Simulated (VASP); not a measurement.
Here is a VASP 6.6.1 calculation.

INCAR

```
SYSTEM = MoS2
ALGO     = Normal         ! electronic algorithm
EDIFF    = 1E-7           ! SCF threshold, eV
ENCUT    = 520            ! plane-wave cutoff, eV
GGA      = PS             ! functional
ISIF     = 2              ! what is computed and relaxed
ISMEAR   = -1             ! smearing method
LASPH    = .True.         ! aspherical terms in the spheres
LCHARG   = .False.        ! write CHGCAR
LREAL    = .False.        ! projectors in reciprocal space
LWAVE    = .False.        ! write WAVECAR
NBANDS   = 35             ! bands
NELM     = 80             ! most SCF steps
PREC     = Accurate       ! precision mode
SIGMA    = 0.05           ! smearing width, eV
```

KPOINTS

```
k-points
0
Gamma
  10 10 3
  0 0 0
```

POSCAR

```
MoS2
1.0
    3.1241154112      0.0000000000      0.0000000000
   -1.5620577056      2.7055633104      0.0000000000
    0.0000000000      0.0000000000     12.0114322042
Mo S
2 4
Direct
    0.6666666667      0.3333333333      0.7500000000
    0.3333333333      0.6666666667      0.2500000000
    0.6666666667      0.3333333333      0.3799956424
    0.3333333333      0.6666666667      0.8799956424
    0.6666666667      0.3333333333      0.1200043576
    0.3333333333      0.6666666667      0.6200043576
```

Potentials or basis: VASP PAW PBE potentials, release 64 (Mo_sv, S).

Run with:

```bash
$ cat potpaw_PBE.64/Mo_sv/POTCAR potpaw_PBE.64/S/POTCAR > POTCAR
$ mpirun -np 1 vasp_std > vasp.out
```

(1) What does it give for the band gap on the k mesh?

(2) What does it give for the pressure?

## Answers

(1) 0.76 eV (least direct gap 1.97 eV).

(2) 2.0 GPa.

Caveat: the PAW data sets were made with another functional, which shifts forces and pressure a little; this functional lacks dispersion, which binds layers or chains, so the pressure and a relaxed spacing across them are unreliable.

The PBEsol single point behind this (6 atoms in its input) needed 54 s of wall time on one MPI rank of Intel Xeon 6975P-C (Granite Rapids). The host was shared, so the time is rough.
